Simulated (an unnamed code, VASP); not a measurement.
## Zr4Ag in VASP and in the unnamed code

```
CELL_PARAMETERS angstrom
4.52969 0.00000 0.00000
-2.26484 3.92282 0.00000
0.00000 0.00000 4.99640
ATOMIC_POSITIONS crystal
Zr 0.00000 0.00000 0.00000
Zr 0.52224 0.00000 0.50000
Zr 0.00000 0.52224 0.50000
Zr 0.47776 0.47776 0.50000
Ag 0.00000 0.00000 0.50000
```

Alike in both runs: task relaxation of cell and atoms; functional PBE; k mesh 4 × 4 × 3; occupations gaussian, width 0.2 eV; no spin polarisation.

```csv
,VASP,unnamed code
version,VASP 6.6.1,unnamed code
potentials or method,"VASP PAW PBE potentials, release 64 (Zr_sv, Ag), cutoff 600 eV","scalar-relativistic, plane waves, PAW"
valence electrons in the cell,59,67
```

The unnamed code gave:

- gap on the k mesh at the Fermi level, each at its own relaxed structure (eV): none
- relaxed volume (Å³/atom): 29.76
- relaxed cell length with the largest relative difference (Å): 5.795

Problem. What did VASP give for the same quantities?

Solution. gap on the k mesh at the Fermi level, each at its own relaxed structure (eV): none; relaxed volume (Å³/atom): 29.74; relaxed cell length with the largest relative difference (Å): 5.792.

A gap of «none» marks a metal or a gap that the smearing closes. VASP's potentials hold 59 valence electrons a cell and the unnamed code's 67, so a difference there can come from the potentials and not from the codes.

The k mesh is coarse, so the values compare programs but aren't converged. Noted on VASP's run: the volume moved by over 15 %.

Run times:

- unnamed code: 21 s of wall time on 1 thread of an Intel Xeon 6975P-C (Granite Rapids), started by `dft run input.yaml --threads 1 --pin off --max-ram 2560MiB --backend cpu --events-out ev --progress --plain --runs-dir out`.

Each time is that of a single run on a shared host, so it is rough. The unnamed code's time covers its whole relaxation, of 11 steps. The unnamed code was a development build.
